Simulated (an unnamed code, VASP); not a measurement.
# Co in VASP and in the unnamed code

```
Co
1.0
     2.47186    0.00000    0.00000
    -1.23593    2.14069    0.00000
     0.00000    0.00000    3.99618
Co
2
Direct
  0.66667 0.33333 0.25001
  0.33333 0.66667 0.74999
```

Alike in both runs: functional BLYP; dispersion D3(BJ); k mesh 14 × 14 × 8; collinear spin.

The unnamed code relaxed the structure, and its values are those at the end. VASP's run is a single point on that final structure, the one shown.

|  | VASP | unnamed code |
| --- | --- | --- |
| version | VASP 6.6.1 | unnamed code |
| potentials or method | VASP PAW PBE potentials, release 64 (Co), cutoff 520 eV | plane waves, PAW |
| occupations | fermi-dirac, width 0.1 eV | fermi-dirac |
| valence electrons in the cell | 18 | 34 |

|  | VASP | unnamed code | unnamed code less VASP |
| --- | --- | --- | --- |
| pressure (GPa) | -0.5 | 0.0 | +0.47 |
| net moment per atom (μB) | 1.53 | 1.54 | +0.008 |
| size of the moment on the site where the two differ most (μB) | 1.54 | 1.60 | +0.062 |

VASP's potentials were made for PBE, not for BLYP. Site moments also hang on the region over which each program counts them. VASP's potentials hold 18 valence electrons a cell and the unnamed code's 34, so a difference there can come from the potentials and not from the codes.
